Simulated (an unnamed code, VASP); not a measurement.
# Two plane-wave programs on BiTe

File INCAR:

```
SYSTEM = BiTe
PREC     = Accurate       ! precision mode
ENCUT    = 520            ! plane-wave cutoff, eV
EDIFF    = 1E-6           ! SCF threshold, eV
ISMEAR   = 0              ! smearing method
SIGMA    = 0.15           ! smearing width, eV
LREAL    = .FALSE.        ! projectors in reciprocal space
LASPH    = .TRUE.         ! aspherical terms in the spheres
NELM     = 80             ! most SCF steps
ALGO     = Normal         ! electronic algorithm
ISIF     = 2              ! what is computed and relaxed
LWAVE    = .FALSE.        ! write WAVECAR
LCHARG   = .FALSE.        ! write CHGCAR
GGA      = PS             ! functional
NBANDS   = 18             ! bands
```

Contents of KPOINTS:

```
regular mesh
0
G
  14 14 14
  0 0 0
```

POSCAR

```
BiTe
1.0
    0.0000000000      3.2350000000      3.2350000000
    3.2350000000      0.0000000000      3.2350000000
    3.2350000000      3.2350000000      0.0000000000
Bi Te
1 1
Direct
    0.0000000000      0.0000000000      0.0000000000
    0.5405718702      0.4594281298      0.5405718702
```

Input for the unnamed code:

```yaml
crystal:
  lattice:
    - [0.0, 3.235, 3.235]
    - [3.235, 0.0, 3.235]
    - [3.235, 3.235, 0.0]
  atoms:
    - { symbol: Bi, position: [0.0, 0.0, 0.0] }
    - { symbol: Te, position: [0.5405718702, 0.4594281298, 0.5405718702] }
basis:
  ecutwfc: 420
kpoints:
  mp_grid: { grid: [14, 14, 14] }
hamiltonian:
  xc: pbesol
scf:
  occupations: { method: gaussian, width: 0.15 }
output:
  forces: true
  stress: true
  eigenvalues: true
```

Change from the starting cell: all Te atoms moved +0.263 Å, as atom 2 along Cartesian [0 1 0].

Alike in both runs: task single point; functional PBEsol; k mesh 14 × 14 × 14; occupations gaussian, width 0.15 eV; no spin polarisation.

|  | VASP | unnamed code |
| --- | --- | --- |
| version | VASP 6.6.1 | unnamed code |
| potentials or method | VASP PAW PBE potentials, release 64 (Bi_d, Te) | scalar-relativistic, plane waves, PAW |
| plane-wave cutoff (eV) | 520 | 420 |
| valence electrons in the cell | 21 | 31 |

The unnamed code gave:

```
gap on the k mesh at the Fermi level (eV)                     : none
pressure (GPa)                                                : -0.5
traceless stress, the component that is largest in VASP (GPa) : 1.06
rms of the force components (eV/Å)                            : 0.399
```

**Question.** Estimate VASP's values.

**Answer.** gap on the k mesh at the Fermi level (eV): none; pressure (GPa): -0.5; traceless stress, the component that is largest in VASP (GPa): 1.08; rms of the force components (eV/Å): 0.404.

VASP's potentials were made for PBE, not for PBEsol. Atom by atom the forces differ by 0.005 eV/Å (rms over components). A gap of «none» marks a metal or a gap that the smearing closes. The functional is the same, so the differences come from potentials, cutoffs and numerics. VASP's potentials hold 21 valence electrons a cell and the unnamed code's 31, so a difference there can come from the potentials and not from the codes.

Neither program's run includes spin-orbit coupling.

How long it took:

- unnamed code: 28 s of wall time on 1 thread of an Intel Xeon Platinum 8259CL (Skylake/Cascade Lake), started by `dft run input.yaml --threads 1 --pin off --max-ram 2560MiB --backend cpu --events-out ev --progress --plain --runs-dir out`.

Each time is that of a single run on a shared host, so it is rough. A run may also have computed things that aren't shown. The unnamed code was a development build. These times show the scale of the cost.
